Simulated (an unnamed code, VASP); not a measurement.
ZnP in VASP and in the unnamed code

The input INCAR:

```
PREC = Accurate ; ENCUT = 500
EDIFF = 1E-7 ; ISMEAR = -1
SIGMA = 0.05 ; LREAL = F
LASPH = T ; NELM = 120
ALGO = Normal ; ISIF = 3
LWAVE = F ; LCHARG = F
GGA = PE ; IBRION = 2
NSW = 60 ; EDIFFG = -0.01
GGA_COMPAT = F ; NELMIN = 4
```

File KPOINTS:

```
regular mesh
0
Gamma
  8 8 8
```

Contents of POSCAR:

```
ZnP
1.0
    3.4193851600      0.0000000000      0.0000000000
    0.0000000000      3.4193851600      0.0000000000
    0.0000000000      0.0000000000      3.4193851600
Zn P
1 1
Direct
    0.0000000000      0.0000000000      0.0000000000
    0.5000000000      0.5000000000      0.5000000000
```

Contents of input.yaml:

```yaml
crystal:
  lattice:
    - [3.41938516, 0.0, 0.0]
    - [0.0, 3.41938516, 0.0]
    - [0.0, 0.0, 3.41938516]
  atoms:
    - { symbol: Zn, position: [0.0, 0.0, 0.0] }
    - { symbol: P, position: [0.5, 0.5, 0.5] }
hamiltonian:
  xc: pbe
  pseudopotentials: { kind: paw }
kpoints:
  mp_grid: { grid: [8, 8, 8] }
scf:
  occupations: { method: fermi_dirac, width: 0.05 }
output:
  forces: true
  stress: true
  eigenvalues: true
relax:
  f_tol: 0.01
  max_steps: 40
  cell: { stress_tol: 0.05 }
```

Alike in both runs: task relaxation of cell and atoms; functional PBE; k mesh 8 × 8 × 8; occupations fermi-dirac, width 0.05 eV; no spin polarisation.

```csv
,VASP,unnamed code
version,VASP 6.6.1,unnamed code
potentials or method,"VASP PAW PBE potentials, release 64 (Zn, P)",unnamed-code PAW
plane-wave cutoff (eV),500,420
valence electrons in the cell,17,17
```

```tsv
	VASP	unnamed code	unnamed code less VASP
gap on the k mesh at the Fermi level, each at its own relaxed structure (eV)	none	none	-
relaxed volume (Å³/atom)	15.67	15.64	-0.030
relaxed length of the cell vector where the two differ most (Å)	3.153	3.151	-0.0020
```

A gap of «none» marks a metal or a gap that the smearing closes.

Noted on VASP's run: the volume moved by over 15 %. Noted on the unnamed code's run: the volume moved by over 15 %; the plane-wave basis is chosen anew once the cell has moved, so the energies of steps on either side of that aren't comparable.

Time and hardware:

|  | VASP | unnamed code |
| --- | --- | --- |
| wall time | not given | 3.9 s |
| run on | 1 core | 2 threads |
| processor | Intel Xeon 6975P-C (Granite Rapids) | Arm Neoverse V2 |
| launch command | `mpirun -np 1 vasp_std > vasp.out` | `dft run input.yaml --threads 2 --pin off --max-ram 5632MiB --backend cpu --events-out ev --progress --plain --runs-dir out` |

Each run was timed once on a host shared with other jobs, which can slow it. The unnamed code's time covers its whole relaxation, of 6 steps. The unnamed code was a development build.
